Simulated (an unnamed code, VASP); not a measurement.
**Two plane-wave programs on BaHfO3**

```
Ba O Hf
1.0
     4.20662    0.00000    0.00000
     0.00000    4.20662    0.00000
     0.00000    0.00000    4.20662
Ba O Hf
1 3 1
Direct
  0.00000 0.00000 0.00000
  0.50000 0.50000 0.00000
  0.00000 0.50000 0.50000
  0.50000 0.00000 0.50000
  0.50000 0.50000 0.50000
```

Alike in both runs: task single point; functional PBE; k mesh 4 × 4 × 4; occupations gaussian, width 0.02 eV; non-collinear spin, spin-orbit coupling.

```csv
,VASP,unnamed code
version,VASP 6.6.1,unnamed code
potentials or method,"VASP PAW PBE potentials, release 64 (Ba_sv, O, Hf_pv)","plane waves, PAW"
plane-wave cutoff (eV),600,420
valence electrons in the cell,38,54
```

|  | VASP | unnamed code | unnamed code less VASP |
| --- | --- | --- | --- |
| pressure (GPa) | -0.7 | -0.1 | +0.58 |

VASP's potentials hold 38 valence electrons a cell and the unnamed code's 54, so a difference there can come from the potentials and not from the codes.

The k mesh is coarse, so the values compare programs but aren't converged.

Cost of the runs:

|  | VASP | unnamed code |
| --- | --- | --- |
| wall time | not given | 9 s |
| run on | 1 core | 8 threads |
| processor | Intel Xeon 8259CL | Arm Neoverse V2 |
| launch command | `mpirun -np 1 vasp_ncl > vasp.out` | `dft run input.yaml --threads 8 --pin off --max-ram 22528MiB --backend cpu --events-out ev --progress --plain --runs-dir out` |

Each time is that of a single run on a host shared with other jobs, which can slow it. A time includes anything else that the run computed. The unnamed code was a development build. These times show the scale of the cost.
